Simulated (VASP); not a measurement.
# Bi3Te2S (P-3m1) in VASP: single point with PBE

Aim: the single point of Bi3Te2S with PBE.

Program: VASP 6.6.1. These are calculated values, not measurements. Logs are shortened: lines on timing, memory, paths and dates and some standing lists are left out, and cuts for length are marked.

## Step 1: The cell of the first run

It takes space group P-3m1 (No. 164, trigonal). The conventional cell has a = 4.379 Å, b = 4.379 Å, c = 24.588 Å, α = 90.00°, β = 90.00°, γ = 120.00°. Bi (site symmetry 3m) has 3 S at 2.81 Å and 3 Te at 3.31 Å within 3.7 Å. Within 4.1 Å of Bi (site symmetry 3m) lie 6 Te at 3.10 to 3.27 Å. Bi (site symmetry 3m) has 3 Bi at 3.06 Å and 3 Te at 3.60 Å within 4.0 Å. Te (site symmetry 3m) has 6 Bi at 3.27 to 3.31 Å and 3 S at 4.21 Å and 6 Te at 4.38 Å within 4.4 Å. Te (site symmetry 3m) has 6 Bi at 3.10 to 3.60 Å within 4.1 Å. S (site symmetry 3m) has 3 Bi at 2.81 Å within 3.7 Å.

## Step 2: Single point, PBE

Contents of INCAR:

```
SYSTEM = Bi3Te2S
PREC = Accurate ; ENCUT = 500
EDIFF = 1E-6 ; ISMEAR = 0
SIGMA = 0.1 ; LREAL = .False.
LASPH = .True. ; NELM = 120
ALGO = Normal ; ISIF = 2
LWAVE = .False. ; LCHARG = .True.
GGA = PE ; LELF = .True.
LVHAR = .True. ; NBANDS = 75
GGA_COMPAT = .False.
```

Contents of KPOINTS:

```
Automatic mesh
0
Gamma
  6 6 1
  0 0 0
```

Contents of POSCAR:

```
Bi3Te2S
1.0
    4.3785804222      0.0000000000      0.0000000000
   -2.1892902111      3.7919618781      0.0000000000
    0.0000000000      0.0000000000     24.5875750000
Bi Te S
6 4 2
Direct
    0.0000000000      0.0000000000      0.8834070000
    0.0000000000      0.0000000000      0.1165930000
    0.6666666700      0.3333333300      0.7125310000
    0.3333333300      0.6666666700      0.2874690000
    0.3333333300      0.6666666700      0.5351900000
    0.6666666700      0.3333333300      0.4648100000
    0.3333333300      0.6666666700      0.7966130000
    0.6666666700      0.3333333300      0.2033870000
    0.0000000000      0.0000000000      0.6392610000
    0.0000000000      0.0000000000      0.3607390000
    0.6666666700      0.3333333300      0.9333020000
    0.3333333300      0.6666666700      0.0666980000
```

Potentials or basis: VASP PAW PBE potentials, release 64 (Bi_d, Te, S).

The run is started by

```bash
> cat potpaw_PBE.64/Bi_d/POTCAR potpaw_PBE.64/Te/POTCAR potpaw_PBE.64/S/POTCAR > POTCAR
> mpirun -np 1 vasp_std > vasp.out
```

OUTCAR:

```text
SYSTEM = Bi3Te2S
   PREC = Accurate
   ENCUT = 500
   EDIFF = 1E-6
   ISMEAR = 0
   LREAL = .False.
   LASPH = .True.
   NELM = 120
   ISIF = 2
   GGA = PE

 ion  position               nearest neighbor table
   1  0.000  0.000  0.883-  11 2.81  11 2.81  11 2.81   7 3.31   7 3.31   7 3.31
   2  0.000  0.000  0.117-  12 2.81  12 2.81  12 2.81   8 3.31   8 3.31   8 3.31
   3  0.667  0.333  0.713-   9 3.10   9 3.10   9 3.10   7 3.27   7 3.27   7 3.27
   4  0.333  0.667  0.287-  10 3.10  10 3.10  10 3.10   8 3.27   8 3.27   8 3.27
   5  0.333  0.667  0.535-   6 3.06   6 3.06   6 3.06   9 3.60   9 3.60   9 3.60
   6  0.667  0.333  0.465-   5 3.06   5 3.06   5 3.06  10 3.60  10 3.60  10 3.60
   7  0.333  0.667  0.797-   3 3.27   3 3.27   3 3.27   1 3.31   1 3.31   1 3.31
   8  0.667  0.333  0.203-   4 3.27   4 3.27   4 3.27   2 3.31   2 3.31   2 3.31
   9  0.000  0.000  0.639-   3 3.10   3 3.10   3 3.10   5 3.60   5 3.60   5 3.60
  10  0.000  0.000  0.361-   4 3.10   4 3.10   4 3.10   6 3.60   6 3.60   6 3.60
  11  0.667  0.333  0.933-   1 2.81   1 2.81   1 2.81
  12  0.333  0.667  0.067-   2 2.81   2 2.81   2 2.81

  LATTYP: Found a hexagonal cell.
 ALAT       =     4.3785804222
 C/A-ratio  =     5.6154215817

  Lattice vectors:

 A1 = (   4.3785804222,   0.0000000000,   0.0000000000)
 A2 = (  -2.1892902111,   3.7919618781,   0.0000000000)
 A3 = (   0.0000000000,   0.0000000000,  24.5875750000)

Analysis of symmetry for initial positions (statically):
=====================================================================
 Subroutine PRICEL returns:
 Original cell was already a primitive cell.

 Routine SETGRP: Setting up the symmetry group for a
 hexagonal supercell.

 Subroutine GETGRP returns: Found 12 space group operations
 (whereof 12 operations were pure point group operations)
 out of a pool of 24 trial point group operations.

The static configuration has the point symmetry D_3d.

Analysis of symmetry for dynamics (positions and initial velocities):
=====================================================================
 Subroutine PRICEL returns:
 Original cell was already a primitive cell.

 Routine SETGRP: Setting up the symmetry group for a
 hexagonal supercell.

 Subroutine GETGRP returns: Found 12 space group operations
 (whereof 12 operations were pure point group operations)
 out of a pool of 24 trial point group operations.

The dynamic configuration has the point symmetry D_3d.

 Subroutine INISYM returns: Found 12 space group operations
 (whereof 12 operations are pure point group operations),
 and found     1 'primitive' translations

----------------------------------------------------------------------------------------

                                     Primitive cell

  volume of cell :     408.2376

  direct lattice vectors                    reciprocal lattice vectors
     4.378580422  0.000000000  0.000000000     0.228384523  0.131857866  0.000000000
    -2.189290211  3.791961878  0.000000000     0.000000000  0.263715731  0.000000000
     0.000000000  0.000000000 24.587575000     0.000000000  0.000000000  0.040670949

  length of vectors
     4.378580422  4.378580422 24.587575000     0.263715731  0.263715731  0.040670949

  position of ions in fractional coordinates (direct lattice)
     0.000000000  0.000000000  0.883407000
     0.000000000  0.000000000  0.116593000
     0.666666670  0.333333330  0.712531000
     0.333333330  0.666666670  0.287469000
     0.333333330  0.666666670  0.535190000
     0.666666670  0.333333330  0.464810000
     0.333333330  0.666666670  0.796613000
     0.666666670  0.333333330  0.203387000
     0.000000000  0.000000000  0.639261000
     0.000000000  0.000000000  0.360739000
     0.666666670  0.333333330  0.933302000
     0.333333330  0.666666670  0.066698000

  ion indices of the primitive-cell ions
   primitive index   ion index
                 1           1
                 2           2
                 3           3
                 4           4
                 5           5
                 6           6
                 7           7
                 8           8
                 9           9
                10          10
                11          11
                12          12

----------------------------------------------------------------------------------------

 KPOINTS: Automatic mesh

Automatic generation of k-mesh.
 Grid dimensions read from file:
 generate k-points for:    6    6    1

 Generating k-lattice:

  Cartesian coordinates                     Fractional coordinates (reciprocal lattice)
     0.038064087  0.021976311  0.000000000     0.166666667 -0.000000000  0.000000000
     0.000000000  0.043952622  0.000000000     0.000000000  0.166666667  0.000000000
     0.000000000  0.000000000  0.040670949     0.000000000  0.000000000  1.000000000

  Length of vectors
     0.043952622  0.043952622  0.040670949

  Shift w.r.t. Gamma in fractional coordinates (k-lattice)
     0.000000000  0.000000000  0.000000000

 Subroutine IBZKPT returns following result:
 ===========================================

 Found      7 irreducible k-points:

 Following reciprocal coordinates:
            Coordinates               Weight
  0.000000  0.000000  0.000000      1.000000
  0.166667  0.000000  0.000000      6.000000
  0.333333  0.000000  0.000000      6.000000
  0.500000  0.000000  0.000000      3.000000
  0.166667  0.166667  0.000000      6.000000
  0.333333  0.166667  0.000000     12.000000
  0.333333  0.333333  0.000000      2.000000
   k-points           NKPTS =      7   k-points in BZ     NKDIM =      7   number of bands    NBANDS=     75
   number of dos      NEDOS =    301   number of ions     NIONS =     12
   total plane-waves  NPLWV = 184320
   dimension x,y,z NGX =    32 NGY =   32 NGZ =  180
   dimension x,y,z NGXF=    64 NGYF=   64 NGZF=  360
   ions per type =               6   4   2
   NGX,Y,Z   is equivalent  to a cutoff of  12.15, 12.15, 12.17 a.u.
   NGXF,Y,Z  is equivalent  to a cutoff of  24.30, 24.30, 24.34 a.u.
 SYSTEM =  Bi3Te2S
   PREC   = accura    normal or accurate (medium, high low for compatibility)
   ISTART =      0    job   : 0-new  1-cont  2-samecut
   ICHARG =      2    charge: 1-file 2-atom 10-const
   ISPIN  =      1    spin polarized calculation?
   LNONCOLLINEAR =      F non collinear calculations
   LSORBIT =      F    spin-orbit coupling
   LASPH  =      T    aspherical Exc in radial PAW
   ENCUT  =  500.0 eV  36.75 Ry    6.06 a.u.   7.98  7.98 44.83*2*pi/ulx,y,z
   NELM   =    120;   NELMIN=  2; NELMDL= -5     # of ELM steps
   EDIFF  = 0.1E-05   stopping-criterion for ELM
   LREAL  =      F    real-space projection
   EDIFFG = 0.1E-04   stopping-criterion for IOM
   NSW    =      0    number of steps for IOM
   IBRION =     -1    ionic relax: 0-MD 1-quasi-New 2-CG
   NFREE  =      0    steps in history (QN), initial steepest desc. (CG)
   ISIF   =      2    stress and relaxation
   ISYM   =      2    0-nonsym 1-usesym 2-fastsym
   POTIM  = 0.5000    time-step for ionic-motion
   TEBEG  =    0.0;   TEEND  =   0.0 temperature during run
   PSTRESS=    0.0 pullay stress
   NELECT =     126.0000    total number of electrons
   NUPDOWN=      -1.0000    fix difference up-down
   EMIN   =  10.00;   EMAX   =-10.00  energy-range for DOS
   EFERMI =   0.00;   METHOD = LEGACY
   ISMEAR =     0;   SIGMA  =   0.10  broadening in eV -4-tet -1-fermi 0-gaus
   EFERMI_NEDOS =   21; number of points for ismear=-14 and -15
   IALGO  =     38    algorithm
   IMIX   =      4    mixing-type and parameters
     AMIX     =   0.40;   BMIX     =  1.00
     AMIX_MAG =   1.60;   BMIX_MAG =  1.00
  volume/ion in A,a.u.               =      34.02       229.58
  Fermi-wavevector in a.u.,A,eV,Ry     =   1.106354  2.090705 16.653785  1.224019
  Thomas-Fermi vector in A             =   2.242853
   LORBIT       =      0    0 simple, 1 ext, 2 COOP (PROOUT), +10 PAW based schemes
   GGA     = PE    functional components
   LHFCALC =     F    Hartree Fock is set to
   AEXX    =    0.0000 exact exchange contribution
   IVDW    =     0    specifies the selected vdW correction
   LEPSILON=     F    determine dielectric tensor
   LRPA    =     F    only Hartree local field effects (RPA)
 non-spin polarized calculation
 Gauss-broadening in eV      SIGMA  =   0.10
  energy-cutoff  :      500.00
  volume of cell :      408.24
 maximum number of plane-waves:     10398
 NGX is ok and might be reduce to    32

 number of electron     126.0000010 magnetization

 Free energy of the ion-electron system (eV)
  ---------------------------------------------------
  ext. energy  EPLUGINS =         0.00000000
  ---------------------------------------------------
  free energy    TOTEN  =       -46.47984044 eV

  energy without entropy =      -46.47743040  energy(sigma->0) =      -46.47863542

 E-fermi :   5.5617     XC(G=0):  -9.0684

 val. band max:        5.5091542315   @ k =   0.0000   0.0000   0.0000
 cond. band min:       5.6138626031   @ k =   0.0000   0.0000   0.0000
 fundamental gap:      0.1047083716
 Fermi energy:         5.5617171361

 k-point     1 :       0.0000    0.0000    0.0000
  band No.  band energies     occupation
      1     -18.0346      2.00000
      2     -18.0344      2.00000
      3     -18.0237      2.00000
      4     -18.0237      2.00000
      5     -18.0237      2.00000
      6     -18.0237      2.00000
[... 67 lines left out ...]
     74       7.2853      0.00000
     75       7.2853      0.00000
[... 466 lines left out ...]
     74       9.0761      0.00000
     75       9.0761      0.00000

------------------------ aborting loop because EDIFF is reached ----------------------------------------

  FORCE on cell =-STRESS in cart. coord.  units (eV):
  Direction    XX          YY          ZZ          XY          YZ          ZX
  --------------------------------------------------------------------------------------
  -------------------------------------------------------------------------------------
  Total       -0.6029986     -0.6029986     -0.4455010      0.0000000     -0.0000000      0.0000000
  in kB       -2.3665401     -2.3665401     -1.7484219      0.0000000     -0.0000000      0.0000000
  external PRESSURE =      -2.1605007 kB  Pullay stress =       0.0000000 kB

 VOLUME and BASIS-vectors are now :
 -----------------------------------------------------------------------------
  energy-cutoff  :      500.00
  volume of cell :      408.24
      direct lattice vectors                 reciprocal lattice vectors
     4.378580422  0.000000000  0.000000000     0.228384523  0.131857866  0.000000000
    -2.189290211  3.791961878  0.000000000     0.000000000  0.263715731  0.000000000
     0.000000000  0.000000000 24.587575000     0.000000000  0.000000000  0.040670949

 POSITION                                       TOTAL-FORCE (eV/Angst)
 -----------------------------------------------------------------------------------
      0.00000      0.00000     21.72084        -0.000000     -0.000000      0.008070
      0.00000      0.00000      2.86674        -0.000000      0.000000     -0.008070
      2.18929      1.26399     17.51941         0.000000      0.000000      0.014633
     -0.00000      2.52797      7.06817         0.000000      0.000000     -0.014633
     -0.00000      2.52797     13.15902         0.000000     -0.000000     -0.084265
      2.18929      1.26399     11.42855        -0.000000      0.000000      0.084265
     -0.00000      2.52797     19.58678        -0.000000      0.000000      0.013245
      2.18929      1.26399      5.00079        -0.000000      0.000000     -0.013245
      0.00000      0.00000     15.71788        -0.000000      0.000000      0.119993
      0.00000      0.00000      8.86970        -0.000000     -0.000000     -0.119993
      2.18929      1.26399     22.94763        -0.000000     -0.000000     -0.069337
     -0.00000      2.52797      1.63994         0.000000      0.000000      0.069337
 -----------------------------------------------------------------------------------
    total drift:                               -0.000000      0.000000     -0.000000

  FREE ENERGIE OF THE ION-ELECTRON SYSTEM (eV)
  ---------------------------------------------------
  free  energy   TOTEN  =       -46.4798404434 eV

  energy  without entropy=      -46.4774303971  energy(sigma->0) =      -46.47863542
```

Run time: 6.9 min. Hardware: 1 thread of Oxide Virtual Turin-like, shared host; peak memory 0.49 GiB.

Results:

```yaml
Free_energy: -46.4798 eV
Pressure: -0.2 GPa
Largest_force: 0.120 eV/Å
Band_gap_on_the_k_mesh: 0.10 eV
```

Forces in eV/Å, atoms in the order of the input:
```
Bi   0.000  0.000  0.008
Bi   0.000  0.000 -0.008
Bi   0.000  0.000  0.015
Bi   0.000  0.000 -0.015
Bi   0.000  0.000 -0.084
Bi   0.000  0.000  0.084
Te   0.000  0.000  0.013
Te   0.000  0.000 -0.013
Te   0.000  0.000  0.120
Te   0.000  0.000 -0.120
S    0.000  0.000 -0.069
S    0.000  0.000  0.069
```

Caveat: spin-orbit coupling is left out, which moves the levels of the heavy elements; this functional lacks dispersion, which binds layers or chains, so the pressure and a relaxed spacing across them are unreliable. A k mesh can miss the band edges.
